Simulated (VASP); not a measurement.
A run of VASP 6.6.1 is set up as follows.

The input INCAR:

```
SYSTEM = Au
PREC = Accurate
ENCUT = 520
EDIFF = 1E-6
ISMEAR = -1
SIGMA = 0.05
LREAL = .False.
LASPH = .True.
NELM = 60
ALGO = Normal
ISIF = 2
LWAVE = .False.
LCHARG = .False.
LDIPOL = .True.
IDIPOL = 3
DIPOL = 0.5 0.5 0.500
GGA = PE
NBANDS = 42
```

KPOINTS

```
Automatic mesh
0
Gamma
  13 13 1
  0 0 0
```

POSCAR

```
Au
1.0
    2.9400990585      0.0000000000      0.0000000000
   -1.4700495293      2.5462004743      0.0000000000
    0.0000000000      0.0000000000     28.0029000000
Au
6
Direct
    0.1666666665      0.3333333335      0.2856846228
    0.5000000005      0.9999999995      0.3714107735
    0.8333333335      0.6666666665      0.4571369242
    0.1666666665      0.3333333335      0.5428630750
    0.5000000005      0.9999999995      0.6285892265
    0.8333333335      0.6666666665      0.7143153772
```

Potentials or basis: VASP PAW PBE potentials, release 64 (Au).

The run is started by

```bash
$ cat potpaw_PBE.64/Au/POTCAR > POTCAR
$ mpirun -np 1 vasp_std > vasp.out
```

Task: Estimate the band gap on the k mesh.

Result: Zero (bands 33 and 34 overlap by 4.87 eV).

Task: What does it give for the largest force?

Result: 0.075 eV/Å.

Forces in eV/Å, atoms in the order of the input:
```
Au   0.000  0.000 -0.033
Au   0.000  0.000  0.075
Au   0.000  0.000 -0.055
Au   0.000  0.000  0.055
Au   0.000  0.000 -0.075
Au   0.000  0.000  0.033
```

Caveat: spin-orbit coupling is left out, which moves the levels of the heavy elements.

The PBE single point behind this (6 atoms in its input) took 1.7 min of wall time on one MPI rank of Intel Xeon 6975P-C (Granite Rapids). The host was shared with other jobs, which can slow a run.
